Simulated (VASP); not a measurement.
Write the native input for VASP 6.6.1 that does the following.

| Item | Value |
| --- | --- |
| Task | single point |
| Functional | PBE |
| Potentials or basis | VASP PAW PBE potentials, release 64 (C) |
| Cutoff | 600 eV |
| k mesh | 18 × 18 × 2 |
| Occupations | gaussian, width 0.15 eV |
| Spin | no spin polarisation |
| Dipole correction | no |
| Further INCAR settings | ALGO = Normal; EDIFF = 1e-06; NBANDS = 36 |

The structure of C lies in POSCAR:

```
C
1.0
    2.4373253329      0.0000000000      0.0000000000
   -1.2186626665      2.1107856556      0.0000000000
    0.0000000000      0.0000000000     31.5705297624
C
12
Direct
    0.6666666667      0.3333333333      0.9805841193
    0.6666666667      0.3333333333      0.4805856559
    0.6666666667      0.3333333333      0.7507476741
    0.6666666667      0.3333333333      0.2507492107
    0.0000000000      0.0000000000      0.6156666650
    0.3333333333      0.6666666667      0.2507476741
    0.0000000000      0.0000000000      0.1156666650
    0.6666666667      0.3333333333      0.6156666650
    0.3333333333      0.6666666667      0.7507492107
    0.3333333333      0.6666666667      0.1156666650
    0.3333333333      0.6666666667      0.4805841193
    0.3333333333      0.6666666667      0.9805856559
```

The input as run:

INCAR

```
SYSTEM = C
PREC = Accurate
ENCUT = 600
EDIFF = 1E-6
ISMEAR = 0
SIGMA = 0.15
LREAL = .FALSE.
LASPH = .TRUE.
NELM = 120
ALGO = Normal
ISIF = 2
LWAVE = .FALSE.
LCHARG = .FALSE.
GGA = PE
NBANDS = 36
GGA_COMPAT = .FALSE.
```

KPOINTS

```
Automatic mesh
0
G
  18 18 2
  0 0 0
```

Potentials or basis: VASP PAW PBE potentials, release 64 (C).

Run with:

```bash
$ cat potpaw_PBE.64/C/POTCAR > POTCAR
$ mpirun -np 1 vasp_std > vasp.out
```

It gave:

The pressure is 6.6 GPa and the band gap on the k mesh is zero (filled and empty bands touch).

Caveat: the stress differs along the axes, from -0 to 10 GPa; this functional lacks dispersion, which binds layers or chains, so the pressure and a relaxed spacing across them are unreliable.

It took 14 min on 1 thread of Oxide Virtual Turin-like Processor, with other jobs on the host, peak memory 0.49 GiB.
